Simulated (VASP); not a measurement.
A run of VASP 6.6.1:

The input INCAR:

```
ALGO = Normal
EDIFF = 1E-6
ENCUT = 520
GGA = PE
ISIF = 2
ISMEAR = 0
LASPH = T
LCHARG = F
LREAL = F
LWAVE = F
NBANDS = 11
NELM = 100
PREC = Accurate
SIGMA = 0.01
```

File KPOINTS:

```
k-points
0
Gamma
  18 18 18
```

Contents of POSCAR:

```
C
1.0
    1.2332696267      0.7120285510      4.2105576886
   -1.2332696267      0.7120285510      4.2105576886
    0.0000000000     -1.4240571019      4.2105576886
C
2
Direct
    0.1666605062      0.1666605062      0.1666605062
    0.8333394938      0.8333394938      0.8333394938
```

Potentials or basis: VASP PAW PBE potentials, release 64 (C).

The run is started by

```sh
$ cat potpaw_PBE.64/C/POTCAR > POTCAR
$ mpirun -np 1 vasp_std > vasp.out
```

Hardware: 1 thread of Intel(R) Xeon(R) 6975P-C (Granite Rapids), with other jobs on the host.

Task: How long does it take, and how much memory?

Result: Wall time 4.3 min on 1 thread of Intel(R) Xeon(R) 6975P-C (Granite Rapids), on a shared host, peak memory 0.26 GiB. Counts: scf iterations 12, k points 580.
